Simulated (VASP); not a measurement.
A run of VASP 6.6.1 is set up as follows.

The input INCAR:

```
SYSTEM = La16CO24
PREC     = Accurate       ! precision mode
ENCUT    = 520            ! plane-wave cutoff, eV
EDIFF    = 1E-6           ! SCF threshold, eV
ISMEAR   = -1             ! smearing method
SIGMA    = 0.01           ! smearing width, eV
LREAL    = Auto         
LASPH    = .TRUE.         ! aspherical terms in the spheres
NELM     = 60             ! most SCF steps
ALGO     = Normal         ! electronic algorithm
ISIF     = 2              ! what is computed and relaxed
LWAVE    = .FALSE.        ! write WAVECAR
LCHARG   = .FALSE.        ! write CHGCAR
GGA      = PE             ! functional
NBANDS   = 188            ! bands
```

Contents of KPOINTS:

```
Automatic mesh
0
Gamma
  1 1 1
  0.25 0.25 0.25
```

The input POSCAR:

```
La16CO24
1.0
    7.8811453700     -0.0000000600      0.0000000000
   -3.9405726400      6.8252721300      0.0000000000
    0.0000000000      0.0000000000     12.3757188400
La O C
16 24 1
Direct
    0.3422333345      0.1498923414      0.3951241187
    0.1512674828      0.3539980477      0.0973296998
    0.3322213694      0.1629445682      0.8776505947
    0.1613530697      0.3333979900      0.6260327259
    0.3314775010      0.6426924724      0.3716320692
    0.1481736584      0.8374663896      0.1345087927
    0.3393960573      0.6773809062      0.8779160338
    0.1682124827      0.8333776151      0.6270126285
    0.8439684509      0.1651638249      0.3706930530
    0.6625798160      0.3485112380      0.1260439107
    0.8199000832      0.1585431362      0.8746653944
    0.6619929740      0.3292693679      0.6251465551
    0.8377430637      0.6712706780      0.3807684273
    0.6727336936      0.8468157650      0.1261707720
    0.8295995818      0.6694229860      0.8776833201
    0.6594320672      0.8340158357      0.6206962278
    0.3303629521      0.1907538623      0.1771745164
    0.1879169353      0.3137274193      0.2954098301
   -0.0230746619     -0.0179780380     -0.0049677114
    0.3311929545      0.1637588947      0.6785695529
    0.1596763263      0.3377893168      0.8404963085
    0.0054310302      0.0115056219      0.4993540238
    0.3310298133      0.6753729276      0.1703510743
    0.1697286688      0.8115374603      0.3382089602
   -0.0186789699      0.5213710063      0.0098930819
    0.3297026665      0.6633905482      0.6812493164
    0.1623188709      0.8359936280      0.8209654026
    0.0186305171      0.4655015860      0.4927350143
    0.8199350472      0.1812912402      0.1707824028
    0.6697950341      0.3357913057      0.3341898805
    0.4959398529      0.0077633578     -0.0098685985
    0.8313231392      0.1652953946      0.6810245214
    0.6608634556      0.3364010981      0.8209571607
    0.5021581941     -0.0037538386      0.5103641317
    0.8254200924      0.6660292752      0.1891084494
    0.6609350275      0.8344942049      0.3270645570
    0.5163633774      0.5275971364     -0.0022030235
    0.8352200739      0.6630091759      0.6655934986
    0.6622061080      0.8343598513      0.8163325404
    0.4852232539      0.4940934171      0.5024687519
    0.1485618745      0.1367138176      0.2365106252
```

Potentials or basis: VASP PAW PBE potentials, release 64 (La, O, C).

The run is started by

```console
$ cat potpaw_PBE.64/La/POTCAR potpaw_PBE.64/O/POTCAR potpaw_PBE.64/C/POTCAR > POTCAR
$ mpirun -np 1 vasp_std > vasp.out
```

(1) Estimate the pressure.

(2) Estimate the largest force.

(3) Predict the band gap on the k mesh.

## Answers

(1) 0.9 GPa.

(2) 0.472 eV/Å.

(3) 1.69 eV.

Caveat: spin-orbit coupling is left out, which moves the levels of the heavy elements.

The PBE single point behind this (41 atoms in its input) took 58 min of wall time on one MPI rank of Intel Xeon Platinum 8259CL (Skylake/Cascade Lake). The host was shared with other jobs.
